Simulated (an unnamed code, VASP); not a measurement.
**Pd in VASP and in the unnamed code**

The input INCAR:

```
SYSTEM = Pd
ALGO = Normal
EDIFF = 1E-6
ENCUT = 500
GGA = PE
GGA_COMPAT = .FALSE.
ISIF = 2
ISMEAR = 1
LASPH = .TRUE.
LCHARG = .FALSE.
LREAL = .FALSE.
LWAVE = .FALSE.
NBANDS = 11
NELM = 120
PREC = Accurate
SIGMA = 0.1
```

The input KPOINTS:

```
k-points
0
G
  18 18 18
  0 0 0
```

The input POSCAR:

```
Pd
1.0
    0.0000000000      1.9848236583      1.9848236583
    1.9848236583      0.0000000000      1.9848236583
    1.9848236583      1.9848236583      0.0000000000
Pd
1
Direct
    0.0000000000      0.0000000000      0.0000000000
```

Input for the unnamed code:

```yaml
crystal:
  lattice:
    - [0.0, 1.9848236583, 1.9848236583]
    - [1.9848236583, 0.0, 1.9848236583]
    - [1.9848236583, 1.9848236583, 0.0]
  atoms:
    - { symbol: Pd, position: [0.0, 0.0, 0.0] }
basis:
  ecutwfc: "700 eV"
kpoints:
  mp_grid: { grid: [18, 18, 18] }
hamiltonian:
  xc: pbe
scf:
  occupations: { method: methfessel_paxton, width: 0.05 }
output:
  forces: true
  eigenvalues: true
  stress: true
```

Alike in both runs: task single point; functional PBE; k mesh 18 × 18 × 18; no spin polarisation.

```csv
,VASP,unnamed code
version,VASP 6.6.1,unnamed code
potentials or method,"VASP PAW PBE potentials, release 64 (Pd)","scalar-relativistic, plane waves, PAW"
plane-wave cutoff (eV),500,700
occupations,"methfessel-paxton of order 1, width 0.1 eV","methfessel-paxton of order 1, width 0.05 eV"
valence electrons in the cell,10,18
```

VASP gave:

- gap on the k mesh at the Fermi level (eV): none
- pressure (GPa): -3.6

Estimate the unnamed code's values.

gap on the k mesh at the Fermi level (eV): none; pressure (GPa): -3.4.

A gap of «none» marks a metal or a gap that the smearing closes. VASP's potentials hold 10 valence electrons a cell and the unnamed code's 18, so a difference there can come from the potentials and not from the codes.

Time and hardware:

|  | VASP | unnamed code |
| --- | --- | --- |
| wall time | not given | 7.7 s |
| run on | 1 core | 1 thread |
| processor | Intel Xeon 8259CL | not recorded |
| launch command | `mpirun -np 1 vasp_std > vasp.out` | `dft run input.yaml --threads 1 --pin off --max-ram 1331MiB --backend cpu --events-out ev --progress --plain --runs-dir out` |

Each time is that of a single run on a host shared with other jobs, which can slow it. A time includes anything else that the run computed. The unnamed code was a development build.
